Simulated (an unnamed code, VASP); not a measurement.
AlCo4 in VASP and in the unnamed code

INCAR

```
SYSTEM = AlCo4
PREC     = Accurate       ! precision mode
ENCUT    = 540            ! plane-wave cutoff, eV
EDIFF    = 1E-6           ! SCF threshold, eV
ISMEAR   = 0              ! smearing method
SIGMA    = 0.1            ! smearing width, eV
LREAL    = .False.        ! projectors in reciprocal space
LASPH    = .True.         ! aspherical terms in the spheres
NELM     = 300            ! most SCF steps
ALGO     = All            ! electronic algorithm
ISIF     = 2              ! what is computed and relaxed
LWAVE    = .False.        ! write WAVECAR
LCHARG   = .False.        ! write CHGCAR
ISPIN    = 2              ! spin polarisation
MAGMOM   = 0 -3 -3 3 3    ! initial moments
LORBIT   = 11             ! projections on sites
LMAXMIX  = 4              ! l up to which the mixer works
GGA      = PE             ! functional
NBANDS   = 32             ! bands
GGA_COMPAT= .False.      
ISEARCH  = 1            
KPAR     = 4
```

Contents of KPOINTS:

```
Automatic mesh
0
Gamma
  4 4 6
  0 0 0
```

The input POSCAR:

```
AlCo4
1.0
    2.9119048700     -3.1548441900      0.0000000000
    2.9119048700      3.1548441900      0.0000000000
    0.0000000000      0.0000000000      3.7333811100
Al Co
1 4
Direct
    0.5000000000      0.5000000000      0.0000000000
    0.7975382000      0.7975382000      0.0000000000
    0.2024618000      0.2024618000      0.0000000000
    0.3113744500      0.6886255500      0.5000000000
    0.6886255500      0.3113744500      0.5000000000
```

Input for the unnamed code:

```yaml
crystal:
  lattice:
    - [2.91190487, -3.15484419, 0.0]
    - [2.91190487, 3.15484419, 0.0]
    - [0.0, 0.0, 3.73338111]
  atoms:
    - { symbol: Al, position: [0.5, 0.5, 0.0] }
    - { symbol: Co, position: [0.7975382, 0.7975382, 0.0], spin: -3.0 }
    - { symbol: Co, position: [0.2024618, 0.2024618, 0.0], spin: -3.0 }
    - { symbol: Co, position: [0.31137445, 0.68862555, 0.5], spin: 3.0 }
    - { symbol: Co, position: [0.68862555, 0.31137445, 0.5], spin: 3.0 }
basis:
  ecutwfc: 420
kpoints:
  mp_grid: { grid: [4, 4, 6] }
hamiltonian:
  xc: pbe
scf:
  occupations: { method: gaussian, width: 0.1 }
  lower_state_search: "off"
output:
  forces: true
  stress: true
  eigenvalues: true
  populations: true
magnetization:
  spin_polarized: true
```

Alike in both runs: task single point; functional PBE; k mesh 4 × 4 × 6; occupations gaussian, width 0.1 eV; collinear spin.

|  | VASP | unnamed code |
| --- | --- | --- |
| version | VASP 6.6.1 | unnamed code |
| potentials or method | VASP PAW PBE potentials, release 64 (Al, Co) | scalar-relativistic, plane waves, PAW |
| plane-wave cutoff (eV) | 540 | 420 |
| valence electrons in the cell | 39 | 71 |

```csv
,VASP,unnamed code,unnamed code less VASP
gap on the k mesh at the Fermi level (eV),none,none,-
pressure (GPa),22.9,22.9,0.00
"traceless stress, the component that is largest in VASP (GPa)",60.01,60.49,+0.481
rms of the force components (eV/Å),4.265,4.263,-0.0020
net moment per atom (μB),1.07,1.08,+0.008
size of the moment on the site where the two differ most (μB),1.28,1.16,-0.112
```

Site moments also hang on the region over which each program counts them. Atom by atom the forces differ by 0.003 eV/Å (rms over components). A gap of «none» marks a metal or a gap that the smearing closes. VASP's potentials hold 39 valence electrons a cell and the unnamed code's 71, so a difference there can come from the potentials and not from the codes. The unnamed code's warnings: seeded moment not kept.

The k mesh is coarse, so the values compare programs but aren't converged.

Run times:

- unnamed code: 36 s of wall time on 4 threads of an Intel Xeon Platinum 8259CL (Skylake/Cascade Lake), started by `dft run input.yaml --threads 4 --pin off --max-ram 8192MiB --backend cpu --events-out ev --progress --plain --runs-dir out`.

Each run was timed once on a shared host, so it is rough. A run may also have computed things that aren't shown. The unnamed code was a development build. These times show the scale of the cost.
